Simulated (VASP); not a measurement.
Runs of VASP 6.6.1 on Co. The structure is that of space group P6_3/mmc (No. 194), or close to it. The cells are those of the table. 

```tsv
cell	gap on the mesh (eV)	pressure (GPa)	moment (μB)
a = 2.370, b = 2.370, c = 3.831 Å, angles 90.0, 90.0, 120.0°, 2 atoms	none	32.1	(b)
a = 2.456, b = 2.456, c = 3.971 Å, angles 90.0, 90.0, 120.0°, 2 atoms	none	-1.0	3.12
a = 2.370, b = 2.370, c = 3.826 Å, angles 90.0, 90.0, 120.0°, 2 atoms	none	32.4	2.91
a = 2.369, b = 2.369, c = 3.826 Å, angles 90.0, 90.0, 120.0°, 2 atoms	none	(a)	2.91
```

Alike in all rows: task single point; level PBEsol; potentials or basis VASP PAW PBE potentials, release 64 (Co); spin collinear, ferromagnetic start; k mesh 19 × 19 × 10; cutoff (eV) 520; smearing fermi-dirac 0.08 eV.

Question: Estimate the missing entries.

Answer: (a) 32.6; (b) 2.92.

Caveats: the PAW data sets were made with another functional, which shifts forces and pressure a little; the cell stands under pressure (at least some runs).

A gap of «none» marks levels without a gap at the run's occupations.

Cost: 4 timed runs behind this (PBEsol single point; inputs of 2 atoms) took 2.3 to 2.8 min of wall time each, on one MPI rank of Intel Xeon 8481C. Launch command: `mpirun -np 1 vasp_std > vasp.out`. The hosts were shared with other jobs.
